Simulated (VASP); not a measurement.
A run of VASP 6.6.1 is set up as follows.

Contents of INCAR:

```
SYSTEM = Si48C47
ALGO = Normal
EDIFF = 1E-6
ENCUT = 520
GGA = PS
GGA_COMPAT = .False.
ISIF = 2
ISMEAR = -1
LASPH = .True.
LCHARG = .False.
LREAL = Auto
LWAVE = .False.
NBANDS = 243
NELECT = 382.0
NELM = 120
PREC = Accurate
SIGMA = 0.05
```

Contents of KPOINTS:

```
k-points
0
Gamma
  1 1 1
  0 0 0
```

File POSCAR:

```
Si48C47
1.0
    9.2342040000      0.0000000000      0.0000000000
    0.0000000000     10.6627400000      0.0000000000
    0.0000000000      0.0000000000     10.0759470000
Si C
48 47
Direct
    0.0000540000      0.9982440000      0.4992360000
    0.3360030000      0.0060650000      0.4974150000
    0.1682360000      0.2494900000      0.4977710000
    0.0008420000      0.5003170000      0.5008380000
    0.6640720000      0.0062630000      0.4974180000
    0.5005270000      0.3043340000      0.4852800000
    0.3350020000      0.4847980000      0.5065810000
    0.1696500000      0.7469390000      0.5003410000
    0.8321260000      0.2497450000      0.4980840000
    0.6657450000      0.4842260000      0.5071790000
    0.5002260000      0.7464870000      0.4999850000
    0.8308020000      0.7469510000      0.5003080000
    0.9999600000      0.1657320000      0.2506660000
    0.3342420000      0.1662570000      0.2500010000
    0.1666770000      0.4154640000      0.2520840000
    0.0000320000      0.6652420000      0.2511290000
    0.6656440000      0.1664870000      0.2499860000
    0.4999410000      0.4050420000      0.2543000000
    0.3345230000      0.6620470000      0.2519950000
    0.1676040000      0.9154330000      0.2504580000
    0.8332860000      0.4156710000      0.2524780000
    0.6655600000      0.6620600000      0.2521180000
    0.5000070000      0.9155080000      0.2499720000
    0.8323690000      0.9155450000      0.2504070000
    0.1671740000      0.0846970000      0.7486530000
    0.0001150000      0.3340610000      0.7493040000
    0.5000660000      0.0891900000      0.7434490000
    0.3343990000      0.3346830000      0.7498910000
    0.1661820000      0.5846560000      0.7528820000
    0.0001320000      0.8341460000      0.7499250000
    0.8329640000      0.0847110000      0.7487420000
    0.6658440000      0.3346960000      0.7501340000
    0.5002230000      0.5830180000      0.7518960000
    0.3340180000      0.8348940000      0.7491390000
    0.8342160000      0.5847310000      0.7530270000
    0.6661340000      0.8349580000      0.7491430000
    0.0000620000      0.9997930000      0.9999210000
    0.3342270000      0.0001030000      0.9984740000
    0.1666000000      0.2500890000      0.0000610000
    0.0000230000      0.4998800000      0.0019410000
    0.6657820000      0.0001760000      0.9985240000
    0.4999850000      0.2481640000      0.9961660000
    0.3334190000      0.4985040000      0.0019040000
    0.1669800000      0.7494310000      0.0014990000
    0.8334210000      0.2501030000      0.0002110000
    0.6666590000      0.4984980000      0.0019940000
    0.5000380000      0.7490750000      0.0008840000
    0.8331590000      0.7494770000      0.0015110000
    0.0000640000      0.9985400000      0.1874190000
    0.3334600000      0.9985950000      0.1860740000
    0.1661810000      0.2490370000      0.1866980000
    0.9999180000      0.4987860000      0.1884770000
    0.6666450000      0.9987540000      0.1861630000
    0.5000200000      0.2432450000      0.1786040000
    0.3337620000      0.4967530000      0.1883230000
    0.1676620000      0.7482800000      0.1890090000
    0.8338630000      0.2491650000      0.1868950000
    0.6663090000      0.4967310000      0.1885140000
    0.5001030000      0.7480320000      0.1883900000
    0.8325340000      0.7483560000      0.1890760000
    0.0000070000      0.0004400000      0.6872320000
    0.3336590000      0.0018040000      0.6853480000
    0.1668540000      0.2509660000      0.6865640000
    0.0002620000      0.5014820000      0.6889010000
    0.6664080000      0.0018820000      0.6853520000
    0.5001040000      0.2567320000      0.6839690000
    0.3302380000      0.5026300000      0.6944910000
    0.1668500000      0.7509080000      0.6881020000
    0.8331940000      0.2509660000      0.6867930000
    0.6701450000      0.5027050000      0.6948010000
    0.5000390000      0.7501420000      0.6878700000
    0.8332580000      0.7510080000      0.6880330000
    0.9999640000      0.1645480000      0.4384870000
    0.3363630000      0.1731360000      0.4351730000
    0.1613450000      0.4160670000      0.4384250000
    0.0003970000      0.6671070000      0.4390330000
    0.6635270000      0.1737170000      0.4352970000
    0.3362480000      0.6584810000      0.4398530000
    0.1692490000      0.9156860000      0.4383850000
    0.8393910000      0.4165720000      0.4393170000
    0.6641560000      0.6583530000      0.4400340000
    0.5000610000      0.9155660000      0.4378070000
    0.8307500000      0.9158830000      0.4382930000
    0.1665710000      0.0830810000      0.9372550000
    0.9999980000      0.3335040000      0.9376440000
    0.4999850000      0.0822020000      0.9325650000
    0.3325450000      0.3326390000      0.9380410000
    0.1658640000      0.5836200000      0.9406500000
    0.0000810000      0.8329890000      0.9386440000
    0.8335080000      0.0830960000      0.9373670000
    0.6675430000      0.3326610000      0.9382330000
    0.5000700000      0.5826930000      0.9400710000
    0.3334090000      0.8328760000      0.9377780000
    0.8342250000      0.5836460000      0.9406060000
    0.6667090000      0.8329620000      0.9378260000
```

Potentials or basis: VASP PAW PBE potentials, release 64 (Si, C).

Launch:

```console
$ cat potpaw_PBE.64/Si/POTCAR potpaw_PBE.64/C/POTCAR > POTCAR
$ mpirun -np 1 vasp_gam > vasp.out
```

Question: Estimate the largest force.

Answer: 0.376 eV/Å.

Forces on the atoms (eV/Å):
```
Si  -0.006 -0.024  0.113
Si  -0.037 -0.070  0.076
Si  -0.011 -0.149  0.110
Si  -0.069 -0.101  0.027
Si   0.028 -0.063  0.072
Si  -0.006 -0.257  0.275
Si  -0.276 -0.023  0.158
Si   0.018 -0.144  0.118
Si  -0.019 -0.150  0.087
Si   0.241  0.070  0.115
Si   0.002 -0.039  0.093
Si  -0.024 -0.155  0.114
Si   0.008  0.037 -0.157
Si  -0.014  0.024 -0.132
Si  -0.021  0.035 -0.098
Si   0.017  0.035 -0.132
Si   0.043  0.012 -0.113
Si   0.017  0.041 -0.275
Si  -0.018  0.036 -0.145
Si   0.010  0.021 -0.112
Si   0.041  0.004 -0.063
Si   0.035  0.028 -0.140
Si   0.012  0.034 -0.113
Si   0.015  0.015 -0.106
Si  -0.002 -0.046 -0.119
Si  -0.004 -0.038 -0.086
Si  -0.008 -0.106 -0.009
Si   0.015 -0.072 -0.155
Si  -0.018 -0.022 -0.069
Si  -0.014 -0.057 -0.108
Si  -0.010 -0.050 -0.115
Si  -0.041 -0.069 -0.164
Si  -0.020  0.013 -0.054
Si   0.009 -0.062 -0.099
Si   0.025 -0.017 -0.113
Si  -0.019 -0.063 -0.104
Si  -0.002  0.061  0.045
Si   0.025  0.053  0.013
Si  -0.032  0.027  0.042
Si   0.000  0.110 -0.058
Si  -0.019  0.053  0.016
Si   0.004  0.133 -0.017
Si   0.052  0.095  0.052
Si   0.010  0.044  0.066
Si   0.043  0.031  0.043
Si  -0.046  0.102  0.063
Si   0.009  0.072  0.032
Si  -0.013  0.043  0.071
C   -0.007 -0.025 -0.015
C    0.002 -0.017  0.007
C   -0.022 -0.014 -0.003
C    0.009  0.010  0.066
C   -0.029 -0.019  0.000
C   -0.022  0.047  0.030
C    0.011  0.004  0.025
C   -0.014 -0.038 -0.019
C    0.012 -0.014 -0.009
C   -0.035  0.021  0.013
C   -0.007 -0.035 -0.025
C   -0.009 -0.045 -0.024
C    0.012  0.054 -0.024
C    0.015  0.074 -0.019
C    0.009  0.030 -0.028
C   -0.003  0.064 -0.040
C   -0.001  0.069 -0.017
C    0.007  0.159  0.015
C    0.072  0.070 -0.073
C   -0.012  0.057 -0.072
C    0.021  0.034 -0.032
C   -0.068  0.051 -0.067
C    0.013  0.004 -0.029
C    0.041  0.043 -0.051
C    0.012  0.105  0.091
C   -0.064  0.173  0.079
C   -0.007  0.180  0.010
C   -0.026  0.148  0.113
C    0.084  0.126  0.084
C    0.009  0.093  0.050
C    0.150  0.171  0.001
C    0.062  0.132 -0.101
C   -0.019  0.071  0.049
C    0.006  0.133  0.046
C   -0.129  0.144  0.013
C    0.004 -0.107  0.089
C    0.003 -0.082  0.088
C    0.006 -0.210  0.015
C    0.035 -0.104  0.115
C   -0.031 -0.170  0.083
C   -0.001 -0.092  0.072
C   -0.008 -0.107  0.086
C   -0.044 -0.114  0.113
C   -0.002 -0.167  0.053
C   -0.002 -0.091  0.098
C    0.040 -0.167  0.105
C   -0.001 -0.100  0.094
```

Caveat: the k points lie up to 0.68 Å⁻¹ apart; the cell carries a net charge on a neutralising background, which shifts energy and pressure; the PAW data sets were made with another functional, which shifts forces and pressure a little.

Cost: the PBEsol single point behind this (95 atoms in its input) took 4.7 min (wall time) on one MPI rank of virtual AMD Turin. The host was shared with other jobs, which can slow a run.
